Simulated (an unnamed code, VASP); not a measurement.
# RbVF3: VASP beside the unnamed code

INCAR

```
ALGO = Normal ; EDIFF = 1E-7
ENCUT = 520 ; GGA = CA
ISIF = 2 ; ISMEAR = 0
ISPIN = 2 ; LASPH = True
LCHARG = False ; LDAU = True
LDAUJ = 0 0 0 ; LDAUL = -1 2 -1
LDAUPRINT = 1 ; LDAUTYPE = 2
LDAUU = 0 4 0 ; LMAXMIX = 4
LORBIT = 11 ; LREAL = False
LWAVE = False ; MAGMOM = 0 3 0 0 0
NBANDS = 34 ; NELM = 150
PREC = Accurate ; SIGMA = 0.05
```

KPOINTS

```
k-points
0
Gamma
  5 5 5
```

File POSCAR:

```
RbVF3
1.0
    4.1819996800      0.0000000000      0.0000000000
    0.0000000000      4.1819996800      0.0000000000
    0.0000000000      0.0000000000      4.1819996800
Rb V F
1 1 3
Direct
    0.0000000000      0.0000000000      0.0000000000
    0.5000000000      0.5000000000      0.5000000000
    0.5000000000      0.5000000000      0.0000000000
    0.0000000000      0.5000000000      0.5000000000
    0.5000000000      0.0000000000      0.5000000000
```

Input for the unnamed code:

```yaml
crystal:
  lattice:
    - [4.18199968, 0.0, 0.0]
    - [0.0, 4.18199968, 0.0]
    - [0.0, 0.0, 4.18199968]
  atoms:
    - { symbol: Rb, position: [0.0, 0.0, 0.0] }
    - { symbol: V, position: [0.5, 0.5, 0.5], spin: 3.0 }
    - { symbol: F, position: [0.5, 0.5, 0.0] }
    - { symbol: F, position: [0.0, 0.5, 0.5] }
    - { symbol: F, position: [0.5, 0.0, 0.5] }
basis:
  ecutwfc: 420
  ecutrho_ratio: 4
kpoints:
  mp_grid: { grid: [5, 5, 5] }
hamiltonian:
  xc: lda
  hubbard: { sites: [{ site: 1, l: d, u_eff: 4.0 }] }
scf:
  occupations: { method: gaussian, width: 0.05 }
  lower_state_search: "off"
  max_iter: 150
output:
  forces: true
  stress: true
  eigenvalues: true
  populations: true
  hubbard: { sites: [{ site: 1, l: d }] }
magnetization:
  spin_polarized: true
```

Alike in both runs: task single point; functional LDA; k mesh 5 × 5 × 5; occupations gaussian, width 0.05 eV; collinear spin; Hubbard terms V d U = 4.0 eV.

```csv
,VASP,unnamed code
version,VASP 6.6.1,unnamed code
potentials or method,"VASP PAW LDA potentials, release 64 (Rb_sv, V_sv, F)","scalar-relativistic, plane waves, PAW"
plane-wave cutoff (eV),520,420
valence electrons in the cell,43,43
```

```tsv
	VASP	unnamed code	unnamed code less VASP
gap on the k mesh at the Fermi level (eV)	2.28	2.79	+0.510
least direct gap on the mesh (eV)	3.38	3.77	+0.388
pressure (GPa)	-3.2	-3.8	-0.62
net moment per atom (μB)	0.60	0.60	0.000
size of the moment on the site where the two differ most (μB)	2.72	2.25	-0.466
```

LDA's correlation is that of Perdew and Zunger in VASP and of Perdew and Wang (1992) in the unnamed code. Site moments also hang on the region over which each program counts them. The programs project onto different local orbitals, so the same U acts differently, and such runs can settle in different states.

How long it took:

- unnamed code: 1.8 s of wall time on 4 threads of an Arm Neoverse V1, started by `dft run input.yaml --threads 4 --pin off --max-ram 6144MiB --backend cpu --events-out ev --progress --plain --runs-dir out`.

Each run was timed once on a shared host, so it is rough. A time includes anything else that the run computed. The unnamed code was a development build.
